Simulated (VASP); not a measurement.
Write the native input for VASP 6.6.1 that does the following.

```
Task                   : relaxation of cell and atoms
Functional             : PBE
Potentials or basis    : VASP PAW PBE potentials, release 64 (Sc_sv, Ga_d, N)
Cutoff                 : 600 eV
k mesh                 : 4 × 4 × 2
Occupations            : gaussian, width 0.15 eV
Spin                   : no spin polarisation
Dipole correction      : no
Further INCAR settings : ALGO = Normal; EDIFF = 1e-07; IBRION = 2; EDIFFG = -0.08; NSW = 36; ISIF = 3
```

The structure of Sc2GaN3 lies in POSCAR:

```
Sc2GaN3
1.0
    3.3000000000      0.0000000000      0.0000000000
   -1.6500000000      2.8578838300      0.0000000000
    0.0000000000      0.0000000000      8.7000000000
Sc Ga N
2 1 3
Direct
    0.0000000000      0.0000000000      0.1500000000
    0.3333333300      0.6666666700      0.4500000000
    0.0000000000      0.0000000000      0.8300000000
    0.3333333300      0.6666666700      0.0000000000
    0.0000000000      0.0000000000      0.6000000000
    0.6666666700      0.3333333300      0.3000000000
```

One way to write it, as run:

INCAR

```
SYSTEM = Sc2GaN3
  PREC = Accurate
  ENCUT = 600
  EDIFF = 1E-7
  ISMEAR = 0
  SIGMA = 0.15
  LREAL = .False.
  LASPH = .True.
  NELM = 120
  ALGO = Normal
  ISIF = 3
  LWAVE = .False.
  LCHARG = .False.
  GGA = PE
  IBRION = 2
  NSW = 36
  EDIFFG = -0.08
  GGA_COMPAT = .False.
  NELMIN = 4
```

KPOINTS

```
Automatic mesh
0
Gamma
  4 4 2
  0 0 0
```

Potentials or basis: VASP PAW PBE potentials, release 64 (Sc_sv, Ga_d, N).

Run with:

```console
$ cat potpaw_PBE.64/Sc_sv/POTCAR potpaw_PBE.64/Ga_d/POTCAR potpaw_PBE.64/N/POTCAR > POTCAR
$ mpirun -np 1 vasp_std > vasp.out
```

It gave:

```
Relaxed volume                        : 12.10 Å³/atom
Relaxed cell                          : a = 3.217 Å, b = 3.217 Å, c = 8.100 Å, α = 90.00°, β = 90.00°, γ = 120.00°
Space group after relaxing (to 0.1 Å) : P3m1 (No. 156)
Energy gained by relaxing             : 301.0 meV/atom
Ionic steps                           : 12
Pressure after relaxing               : 0.0 GPa
Largest force after relaxing          : 0.020 eV/Å
Band gap on the k mesh                : 1.98 eV (least direct gap 2.36 eV)
```

Caveat: the k points lie up to 0.56 Å⁻¹ apart in the final cell.

Run time: 7.2 min on 1 thread of Intel Xeon 8481C, with other jobs on the host, peak memory 0.25 GiB.
